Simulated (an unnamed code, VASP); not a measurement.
**Two plane-wave programs on BiAu**

The input INCAR:

```
SYSTEM = BiAu
PREC     = Accurate       ! precision mode
ENCUT    = 520            ! plane-wave cutoff, eV
EDIFF    = 1E-8           ! SCF threshold, eV
ISMEAR   = -1             ! smearing method
SIGMA    = 0.05           ! smearing width, eV
LREAL    = .FALSE.        ! projectors in reciprocal space
LASPH    = .TRUE.         ! aspherical terms in the spheres
NELM     = 80             ! most SCF steps
ALGO     = Normal         ! electronic algorithm
ISIF     = 2              ! what is computed and relaxed
LWAVE    = .FALSE.        ! write WAVECAR
LCHARG   = .FALSE.        ! write CHGCAR
LEFG     = .TRUE.       
NBANDS   = 20             ! bands
```

The input KPOINTS:

```
regular mesh
0
G
  11 11 11
  0 0 0
```

POSCAR

```
BiAu
1.0
    0.0000000000      3.2283726352      3.2283726352
    3.2283726352      0.0000000000      3.2283726352
    3.2283726352      3.2283726352      0.0000000000
Au Bi
1 1
Direct
    0.0000000000      0.0000000000      0.0000000000
    0.2500000000      0.2500000000      0.2500000000
```

Input for the unnamed code:

```yaml
crystal:
  lattice:
    - [0.0, 3.2283726352, 3.2283726352]
    - [3.2283726352, 0.0, 3.2283726352]
    - [3.2283726352, 3.2283726352, 0.0]
  atoms:
    - { symbol: Au, position: [0.0, 0.0, 0.0] }
    - { symbol: Bi, position: [0.25, 0.25, 0.25] }
kpoints:
  mp_grid: { grid: [11, 11, 11] }
  band_path:
    path:
      - [0.0, 0.0, 0.0]
      - [-0.5, -0.5, 0.0]
      - [-0.375, -0.375, 0.25]
      - [-0.375, 0.0, 0.375]
      - [0.0, 0.0, 0.0]
      - [0.0, 0.0, 0.5]
      - [-0.5, -0.25, 0.25]
      - [-0.5, -0.5, 0.0]
    npoints: 5
scf:
  occupations: { method: fermi_dirac, width: 0.05 }
hamiltonian:
  xc: lda
  pseudopotentials: { kind: paw }
output:
  forces: true
  stress: true
  eigenvalues: true
  efg: { contact_densities: true }
```

Alike in both runs: task electric field gradients; functional LDA; k mesh 11 × 11 × 11; occupations fermi-dirac, width 0.05 eV; no spin polarisation.

|  | VASP | unnamed code |
| --- | --- | --- |
| version | VASP 6.6.1 | unnamed code |
| potentials or method | VASP PAW LDA potentials, release 64 (Au, Bi_d) | PAW with the unnamed code's default frozen-core files, scalar-relativistic |
| plane-wave cutoff (eV) | 520 | 420 |
| valence electrons in the cell | 26 | 34 |

VASP gave:

- pressure (GPa): -4.4

Question: Which values does the unnamed code return?

Answer: Pressure (GPa): -4.5.

LDA's correlation is that of Perdew and Zunger in VASP and of Perdew and Wang (1992) in the unnamed code. VASP's potentials hold 26 valence electrons a cell and the unnamed code's 34, so a difference there can come from the potentials and not from the codes.

Neither program's run includes spin-orbit coupling.
